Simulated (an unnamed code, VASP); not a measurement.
# Two plane-wave programs on Co2Si

```
Co Si
1.0
     3.80016    0.00000    0.00000
    -1.90008    3.29103    0.00000
     0.00000    0.00000    4.67353
Co Si
4 2
Direct
  0.00000 0.00000 0.00000
  0.00000 0.00000 0.50000
  0.33333 0.66667 0.82270
  0.66667 0.33333 0.17730
  0.33333 0.66667 0.32029
  0.66667 0.33333 0.67971
```

Alike in both runs: task single point; functional PBEsol; k mesh 6 × 6 × 4; occupations gaussian, width 0.1 eV; collinear spin.

|  | VASP | unnamed code |
| --- | --- | --- |
| version | VASP 6.6.1 | unnamed code |
| potentials or method | VASP PAW PBE potentials, release 64 (Co, Si) | scalar-relativistic, plane waves, PAW |
| plane-wave cutoff (eV) | 600 | 420 |
| valence electrons in the cell | 44 | 76 |

The unnamed code gave:

```
gap on the k mesh at the Fermi level (eV)                     : none
pressure (GPa)                                                : 17.1
traceless stress, the component that is largest in VASP (GPa) : 1.08
rms of the force components (eV/Å)                            : 0.298
net moment per atom (μB)                                      : 0.52
size of the moment on the site where the two differ most (μB) : 0.76
```

Task: What did VASP give for the same quantities?

Result: gap on the k mesh at the Fermi level (eV): none; pressure (GPa): 16.8; traceless stress, the component that is largest in VASP (GPa): 1.06; rms of the force components (eV/Å): 0.292; net moment per atom (μB): 0.52; size of the moment on the site where the two differ most (μB): 0.74.

VASP's potentials were made for PBE, not for PBEsol. Site moments also hang on the region over which each program counts them. Atom by atom the forces differ by 0.009 eV/Å (rms over components). A gap of «none» marks a metal or a gap that the smearing closes. The functional is the same, so the differences come from potentials, cutoffs and numerics. VASP's potentials hold 44 valence electrons a cell and the unnamed code's 76, so a difference there can come from the potentials and not from the codes.

How long it took:

- unnamed code: 16 s of wall time on 1 thread of an Arm Neoverse V2, started by `dft run input.yaml --threads 1 --pin off --max-ram 2560MiB --backend cpu --events-out ev --progress --plain --runs-dir out`.

Each time is that of a single run on a shared host, so it is rough. A time includes anything else that the run computed. The unnamed code was a development build. These times show the scale of the cost.
